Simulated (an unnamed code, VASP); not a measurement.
## Two plane-wave programs on ZrSiO4

```xyz
36
Lattice="-6.6162 0.0000 0.0000 0.0000 6.6162 0.0000 3.3081 -3.3081 -8.9654" Properties=species:S:1:pos:R:3 pbc="T T T"
Zr   -0.0037   -0.0012   -5.9672
Zr   -3.3117    3.3067   -2.9788
Zr    3.3045   -3.3094   -8.9558
Zr   -0.0036    3.3068   -4.4730
Zr   -3.3117   -0.0012   -1.4845
Zr   -3.3117   -0.0013   -7.4615
Si   -3.3117    3.3067   -5.9673
Si   -0.0037   -0.0013   -2.9788
Si   -0.0036   -0.0012   -8.9557
Si   -3.3117   -0.0014   -4.4730
Si   -0.0036    3.3067   -1.4846
Si   -0.0036    3.3069   -7.4615
O    -3.3120    2.0860   -7.0478
O    -0.0040   -1.2220   -4.0592
O    -3.3118    2.0862   -1.0707
O    -2.0911   -0.0010   -5.5536
O    -5.3991    3.3068   -2.5651
O     1.2171    3.3070   -8.5420
O    -4.5325   -0.0017   -5.5535
O    -1.2243    3.3066   -2.5651
O    -1.2243    3.3067   -8.5420
O    -0.0035    1.2194   -4.0593
O    -3.3117    4.5276   -1.0708
O    -3.3114   -2.0888   -7.0479
O    -4.5323    3.3071   -4.8867
O    -1.2244   -0.0010   -1.8982
O    -1.2243   -0.0009   -7.8752
O    -3.3120    1.2193   -3.3924
O    -0.0038    4.5275   -0.4041
O    -0.0039   -2.0886   -6.3810
O    -3.3112   -1.2221   -3.3925
O    -0.0034    2.0861   -0.4040
O    -0.0032    2.0862   -6.3809
O    -5.3991   -0.0015   -1.8983
O     1.2171   -0.0013   -7.8752
O    -2.0910    3.3063   -4.8868
```

Alike in both runs: functional PBEsol; k mesh 2 × 2 × 2; occupations gaussian, width 0.02 eV; no spin polarisation.

The unnamed code relaxed the structure, and its values are those at the end. VASP's run is a single point on that final structure, the one shown.

|  | VASP | unnamed code |
| --- | --- | --- |
| version | VASP 6.6.1 | unnamed code |
| potentials or method | VASP PAW PBE potentials, release 64 (Zr_sv, Si, O), cutoff 600 eV | scalar-relativistic, plane waves, PAW |
| valence electrons in the cell | 240 | 240 |

|  | VASP | unnamed code | unnamed code less VASP |
| --- | --- | --- | --- |
| gap on the k mesh at the Fermi level (eV) | 4.72 | 4.72 | 0.000 |
| least direct gap on the mesh (eV) | 4.95 | 4.94 | -0.007 |
| rms of the force components (eV/Å) | 0.036 | 0.000 | -0.0357 |

VASP's potentials were made for PBE, not for PBEsol.

The k mesh is coarse, so the values compare programs but aren't converged.

Run times:

|  | unnamed code | VASP |
| --- | --- | --- |
| wall time | 34 s | not given |
| run on | 8 threads | 1 core |
| processor | Arm Neoverse N1 | Intel Xeon 8259CL |
| launch command | `dft run input.yaml --threads 8 --pin off --max-ram 16384MiB --backend cpu --events-out ev --progress --plain --runs-dir out` | `mpirun -np 1 vasp_std > vasp.out` |

Each time is that of a single run on a host shared with other jobs, which can slow it. The unnamed code's time covers its whole relaxation, of 4 steps. The unnamed code was a development build. These times show the scale of the cost.
